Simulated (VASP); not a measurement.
# GaN (P6_3mc) in VASP: single point with r2SCAN

Aim: the single point of GaN with r2SCAN.

All numbers are computed with VASP 6.6.1; they aren't measurements. Logs are shortened: lines on timing, memory, paths and dates and some standing lists are left out, and cuts for length are marked.

## (1) The cell of the first run

It takes space group P6_3mc (No. 186, hexagonal). The conventional cell has a = 3.219 Å, b = 3.219 Å, c = 5.244 Å, α = 90.00°, β = 90.00°, γ = 120.00°. Ga (site symmetry 3m) has 4 N at 1.97 to 1.98 Å within 2.6 Å. N (site symmetry 3m) has 4 Ga at 1.97 to 1.98 Å within 2.6 Å.

## (2) Single point, r2SCAN

The input, POSCAR:

```
GaN
1.0
    3.2186221033      0.0000000000      0.0000000000
   -1.6093110517      2.7874085067      0.0000000000
    0.0000000000      0.0000000000      5.2435440617
Ga N
2 2
Direct
    0.3333333333      0.6666666667      0.0001330925
    0.6666666667      0.3333333333      0.5001330925
    0.3333333333      0.6666666667      0.3768669075
    0.6666666667      0.3333333333      0.8768669075
```

The input, INCAR.step1:

```
SYSTEM = GaN
PREC = Accurate
ENCUT = 660
ISMEAR = 0
SIGMA = 0.02
LREAL = .FALSE.
LASPH = .TRUE.
NELM = 120
NBANDS = 26
GGA = PE
ALGO = Normal
EDIFF = 1E-5
LWAVE = .TRUE.
LCHARG = .FALSE.
GGA_COMPAT = .FALSE.
```

The input, INCAR.step2:

```
SYSTEM = GaN
PREC = Accurate
ENCUT = 660
EDIFF = 1E-6
ISMEAR = 0
SIGMA = 0.02
LREAL = .FALSE.
LASPH = .TRUE.
NELM = 120
ALGO = Normal
ISIF = 2
LWAVE = .FALSE.
LCHARG = .TRUE.
METAGGA = R2SCAN
LMIXTAU = .TRUE.
LELF = .TRUE.
LVHAR = .TRUE.
NBANDS = 26
ISTART = 1
GGA_COMPAT = .FALSE.
```

The input, KPOINTS:

```
Automatic mesh
0
G
  12 12 6
  0 0 0
```

Potentials or basis: VASP PAW PBE potentials, release 64 (Ga_d, N).

The run is started by

```bash
$ cat potpaw_PBE.64/Ga_d/POTCAR potpaw_PBE.64/N/POTCAR > POTCAR
$ cp INCAR.step1 INCAR
$ mpirun -np 1 vasp_std > vasp.out
$ cp INCAR.step2 INCAR
$ mpirun -np 1 vasp_std > vasp.out
```

OUTCAR:

```text
SYSTEM = GaN
   PREC = Accurate
   ENCUT = 660
   EDIFF = 1E-6
   ISMEAR = 0
   LREAL = .FALSE.
   LASPH = .TRUE.
   NELM = 120
   ISIF = 2
   METAGGA = R2SCAN
   ISTART = 1

 ion  position               nearest neighbor table
   1  0.333  0.667  0.000-   4 1.97   4 1.97   4 1.97   3 1.98
   2  0.667  0.333  0.500-   3 1.97   3 1.97   3 1.97   4 1.98
   3  0.333  0.667  0.377-   2 1.97   2 1.97   2 1.97   1 1.98
   4  0.667  0.333  0.877-   1 1.97   1 1.97   1 1.97   2 1.98

  LATTYP: Found a hexagonal cell.
 ALAT       =     3.2186221033
 C/A-ratio  =     1.6291269660

  Lattice vectors:

 A1 = (   3.2186221033,   0.0000000000,   0.0000000000)
 A2 = (  -1.6093110517,   2.7874085067,   0.0000000000)
 A3 = (   0.0000000000,   0.0000000000,   5.2435440617)

Analysis of symmetry for initial positions (statically):
=====================================================================
 Subroutine PRICEL returns:
 Original cell was already a primitive cell.

 Routine SETGRP: Setting up the symmetry group for a
 hexagonal supercell.

 Subroutine GETGRP returns: Found 12 space group operations
 (whereof  6 operations were pure point group operations)
 out of a pool of 24 trial point group operations.

The static configuration has the point symmetry C_3v.
 The point group associated with its full space group is C_6v.

Analysis of symmetry for dynamics (positions and initial velocities):
=====================================================================
 Subroutine PRICEL returns:
 Original cell was already a primitive cell.

 Routine SETGRP: Setting up the symmetry group for a
 hexagonal supercell.

 Subroutine GETGRP returns: Found 12 space group operations
 (whereof  6 operations were pure point group operations)
 out of a pool of 24 trial point group operations.

The dynamic configuration has the point symmetry C_3v.
 The point group associated with its full space group is C_6v.

 Subroutine INISYM returns: Found 12 space group operations
 (whereof  6 operations are pure point group operations),
 and found     1 'primitive' translations

----------------------------------------------------------------------------------------

                                     Primitive cell

  volume of cell :      47.0431

  direct lattice vectors                    reciprocal lattice vectors
     3.218622103  0.000000000  0.000000000     0.310691957  0.179378085  0.000000000
    -1.609311052  2.787408507  0.000000000     0.000000000  0.358756170  0.000000000
     0.000000000  0.000000000  5.243544062     0.000000000  0.000000000  0.190710708

  length of vectors
     3.218622103  3.218622103  5.243544062     0.358756170  0.358756170  0.190710708

  position of ions in fractional coordinates (direct lattice)
     0.333333333  0.666666667  0.000133093
     0.666666667  0.333333333  0.500133093
     0.333333333  0.666666667  0.376866908
     0.666666667  0.333333333  0.876866908

  ion indices of the primitive-cell ions
   primitive index   ion index
                 1           1
                 2           2
                 3           3
                 4           4

----------------------------------------------------------------------------------------

 KPOINTS: Automatic mesh

Automatic generation of k-mesh.
 Grid dimensions read from file:
 generate k-points for:   12   12    6

 Generating k-lattice:

  Cartesian coordinates                     Fractional coordinates (reciprocal lattice)
     0.025890996  0.014948174  0.000000000     0.083333333 -0.000000000  0.000000000
     0.000000000  0.029896347  0.000000000     0.000000000  0.083333333  0.000000000
     0.000000000  0.000000000  0.031785118     0.000000000  0.000000000  0.166666667

  Length of vectors
     0.029896347  0.029896347  0.031785118

  Shift w.r.t. Gamma in fractional coordinates (k-lattice)
     0.000000000  0.000000000  0.000000000

 Subroutine IBZKPT returns following result:
 ===========================================

 Found     76 irreducible k-points:

 Following reciprocal coordinates:
            Coordinates               Weight
  0.000000  0.000000  0.000000      1.000000
  0.083333  0.000000  0.000000      6.000000
  0.166667  0.000000  0.000000      6.000000
  0.250000  0.000000  0.000000      6.000000
  0.333333  0.000000  0.000000      6.000000
  0.416667  0.000000  0.000000      6.000000
[... 16 lines left out ...]
  0.250000  0.000000  0.166667     12.000000
  0.333333  0.000000  0.166667     12.000000
 [... further k-points ...]
   k-points           NKPTS =     76   k-points in BZ     NKDIM =     76   number of bands    NBANDS=     26
   number of dos      NEDOS =    301   number of ions     NIONS =      4
   total plane-waves  NPLWV =  37632
   dimension x,y,z NGX =    28 NGY =   28 NGZ =   48
   dimension x,y,z NGXF=    56 NGYF=   56 NGZF=   96
   ions per type =               2   2
   NGX,Y,Z   is equivalent  to a cutoff of  14.46, 14.46, 15.22 a.u.
   NGXF,Y,Z  is equivalent  to a cutoff of  28.92, 28.92, 30.44 a.u.
 SYSTEM =  GaN
   PREC   = accura    normal or accurate (medium, high low for compatibility)
   ISTART =      1    job   : 0-new  1-cont  2-samecut
   ICHARG =      0    charge: 1-file 2-atom 10-const
   ISPIN  =      1    spin polarized calculation?
   LNONCOLLINEAR =      F non collinear calculations
   LSORBIT =      F    spin-orbit coupling
   LASPH  =      T    aspherical Exc in radial PAW
   ENCUT  =  660.0 eV  48.51 Ry    6.96 a.u.   6.74  6.74 10.98*2*pi/ulx,y,z
   NELM   =    120;   NELMIN=  2; NELMDL=  0     # of ELM steps
   EDIFF  = 0.1E-05   stopping-criterion for ELM
   LREAL  =      F    real-space projection
   EDIFFG = 0.1E-04   stopping-criterion for IOM
   NSW    =      0    number of steps for IOM
   IBRION =     -1    ionic relax: 0-MD 1-quasi-New 2-CG
   NFREE  =      0    steps in history (QN), initial steepest desc. (CG)
   ISIF   =      2    stress and relaxation
   ISYM   =      2    0-nonsym 1-usesym 2-fastsym
   POTIM  = 0.5000    time-step for ionic-motion
   TEBEG  =    0.0;   TEEND  =   0.0 temperature during run
   PSTRESS=    0.0 pullay stress
   NELECT =      36.0000    total number of electrons
   NUPDOWN=      -1.0000    fix difference up-down
   EMIN   =  10.00;   EMAX   =-10.00  energy-range for DOS
   EFERMI =   0.00;   METHOD = LEGACY
   ISMEAR =     0;   SIGMA  =   0.02  broadening in eV -4-tet -1-fermi 0-gaus
   EFERMI_NEDOS =   21; number of points for ismear=-14 and -15
   IALGO  =     38    algorithm
   IMIX   =      4    mixing-type and parameters
     AMIX     =   0.40;   BMIX     =  1.00
     AMIX_MAG =   1.60;   BMIX_MAG =  1.00
  volume/ion in A,a.u.               =      11.76        79.37
  Fermi-wavevector in a.u.,A,eV,Ry     =   1.497421  2.829715 30.507917  2.242269
  Thomas-Fermi vector in A             =   2.609311
   LORBIT       =      0    0 simple, 1 ext, 2 COOP (PROOUT), +10 PAW based schemes
   METAGGA = R2SCAN    functional components
   LHFCALC =     F    Hartree Fock is set to
   AEXX    =    0.0000 exact exchange contribution
   IVDW    =     0    specifies the selected vdW correction
   LEPSILON=     F    determine dielectric tensor
   LRPA    =     F    only Hartree local field effects (RPA)
 non-spin polarized calculation
 Gauss-broadening in eV      SIGMA  =   0.02
  energy-cutoff  :      660.00
  volume of cell :       47.04
 maximum number of plane-waves:      1829
 NGX is ok and might be reduce to    28

 number of electron      36.0000000 magnetization

 Free energy of the ion-electron system (eV)
  ---------------------------------------------------
  ext. energy  EPLUGINS =         0.00000000
  ---------------------------------------------------
  free energy    TOTEN  =       -43.80264052 eV

  energy without entropy =      -43.80264052  energy(sigma->0) =      -43.80264052

 E-fermi :   4.8388     XC(G=0): -12.4660

 val. band max:        4.7416862125   @ k =   0.0000   0.0000   0.0000
 cond. band min:       6.8501038001   @ k =   0.0000   0.0000   0.0000
 fundamental gap:      2.1084175876
 Fermi energy:         4.8387665228

 k-point     1 :       0.0000    0.0000    0.0000
  band No.  band energies     occupation
      1     -11.7856      2.00000
      2     -10.8833      2.00000
      3      -9.0706      2.00000
      4      -9.0561      2.00000
      5      -9.0561      2.00000
      6      -8.9945      2.00000
[... 18 lines left out ...]
     25      16.9690      0.00000
     26      16.9690      0.00000

 k-point     2 :       0.0833    0.0000    0.0000
  band No.  band energies     occupation
      1     -11.7207      2.00000
      2     -10.8653      2.00000
      3      -9.0645      2.00000
      4      -9.0465      2.00000
      5      -9.0318      2.00000
      6      -8.9865      2.00000
[... 18 lines left out ...]
     25      16.6153      0.00000
     26      17.1283      0.00000

 k-point     3 :       0.1667    0.0000    0.0000
  band No.  band energies     occupation
      1     -11.5438      2.00000
      2     -10.8204      2.00000
      3      -9.0414      2.00000
      4      -9.0228      2.00000
      5      -8.9726      2.00000
      6      -8.9462      2.00000
[... 18 lines left out ...]
     25      16.6362      0.00000
     26      17.5037      0.00000

 k-point     4 :       0.2500    0.0000    0.0000
  band No.  band energies     occupation
      1     -11.3078      2.00000
      2     -10.7696      2.00000
      3      -9.0162      2.00000
      4      -8.9981      2.00000
      5      -8.9293      2.00000
      6      -8.8983      2.00000
[... 18 lines left out ...]
     25      16.7230      0.00000
     26      18.0135      0.00000

 k-point     5 :       0.3333    0.0000    0.0000
  band No.  band energies     occupation
      1     -11.0880      2.00000
      2     -10.7312      2.00000
      3      -9.0007      2.00000
      4      -8.9838      2.00000
      5      -8.8959      2.00000
      6      -8.8522      2.00000
[... 18 lines left out ...]
     25      16.9251      0.00000
     26      18.4606      0.00000

 k-point     6 :       0.4167    0.0000    0.0000
  band No.  band energies     occupation
      1     -10.9434      2.00000
      2     -10.7120      2.00000
      3      -8.9972      2.00000
      4      -8.9793      2.00000
      5      -8.8820      2.00000
      6      -8.8321      2.00000
[... 427 lines left out ...]
 k-point    21 :       0.0833    0.0000    0.1667
  band No.  band energies     occupation
      1     -11.6469      2.00000
      2     -10.8981      2.00000
      3      -9.0545      2.00000
      4      -9.0442      2.00000
      5      -9.0159      2.00000
      6      -8.9922      2.00000
[... 18 lines left out ...]
     25      16.4695      0.00000
     26      16.8783      0.00000

 k-point    22 :       0.1667    0.0000    0.1667
  band No.  band energies     occupation
      1     -11.4776      2.00000
      2     -10.8458      2.00000
      3      -9.0366      2.00000
      4      -9.0192      2.00000
      5      -8.9754      2.00000
      6      -8.9528      2.00000
[... 18 lines left out ...]
     25      16.2579      0.00000
     26      17.2916      0.00000

 k-point    23 :       0.2500    0.0000    0.1667
  band No.  band energies     occupation
      1     -11.2541      2.00000
      2     -10.7859      2.00000
      3      -9.0151      2.00000
      4      -8.9919      2.00000
      5      -8.9406      2.00000
      6      -8.9053      2.00000
[... 18 lines left out ...]
     25      16.4003      0.00000
     26      17.8453      0.00000

 k-point    24 :       0.3333    0.0000    0.1667
  band No.  band energies     occupation
      1     -11.0489      2.00000
      2     -10.7395      2.00000
      3      -9.0033      2.00000
      4      -8.9745      2.00000
      5      -8.9112      2.00000
      6      -8.8599      2.00000
[... 18 lines left out ...]
     25      16.6591      0.00000
     26      18.3742      0.00000

 [... further k-points ...]
[... 5 lines left out ...]
  --------------------------------------------------------------------------------------
  -------------------------------------------------------------------------------------
  Total       -1.5211511     -1.5211511     -1.5412012      0.0000000     -0.0000000      0.0000000
  in kB      -51.8068764    -51.8068764    -52.4897356      0.0000000     -0.0000000      0.0000000
  external PRESSURE =     -52.0344962 kB  Pullay stress =       0.0000000 kB

 VOLUME and BASIS-vectors are now :
 -----------------------------------------------------------------------------
  energy-cutoff  :      660.00
  volume of cell :       47.04
      direct lattice vectors                 reciprocal lattice vectors
     3.218622103  0.000000000  0.000000000     0.310691957  0.179378085  0.000000000
    -1.609311052  2.787408507  0.000000000     0.000000000  0.358756170  0.000000000
     0.000000000  0.000000000  5.243544062     0.000000000  0.000000000  0.190710708

 POSITION                                       TOTAL-FORCE (eV/Angst)
 -----------------------------------------------------------------------------------
     -0.00000      1.85827      0.00070        -0.000000      0.000000     -0.003044
      1.60931      0.92914      2.62247         0.000000      0.000000     -0.003044
     -0.00000      1.85827      1.97612         0.000000      0.000000      0.003044
      1.60931      0.92914      4.59789         0.000000      0.000000      0.003044
 -----------------------------------------------------------------------------------
    total drift:                                0.000001      0.000002     -0.005253

  FREE ENERGIE OF THE ION-ELECTRON SYSTEM (eV)
  ---------------------------------------------------
  free  energy   TOTEN  =       -43.8026405165 eV

  energy  without entropy=      -43.8026405165  energy(sigma->0) =      -43.80264052
```

It took 15 min on 1 thread of Intel Xeon 8259CL, shared host; peak memory 0.28 GiB.

Results:

- Free energy: -43.8026 eV
- Pressure: -5.2 GPa
- Largest force: 0.003 eV/Å
- Band gap on the k mesh: 2.11 eV

Forces on the atoms (eV/Å):
```
Ga   0.000  0.000 -0.003
Ga   0.000  0.000 -0.003
N    0.000  0.000  0.003
N    0.000  0.000  0.003
```

Levels at points of the mesh, in eV from the valence-band top:
```
           k point  band 16  band 17  band 18  band 19  band 20  band 21
(0.00, 0.00, 0.00)    -0.04     0.00     0.00     2.11     4.59     9.75
(0.50, 0.00, 0.00)    -2.72    -2.14    -0.99     5.48     5.91     6.45
(0.00, 0.00, 0.50)    -0.52    -0.52    -0.52     4.54     4.54     8.98
(0.50, 0.00, 0.50)    -1.92    -1.88    -1.88     4.77     4.77     8.19
```

Caveat: the cell stands under tension; the PAW data sets were made with another functional, which shifts forces and pressure a little.
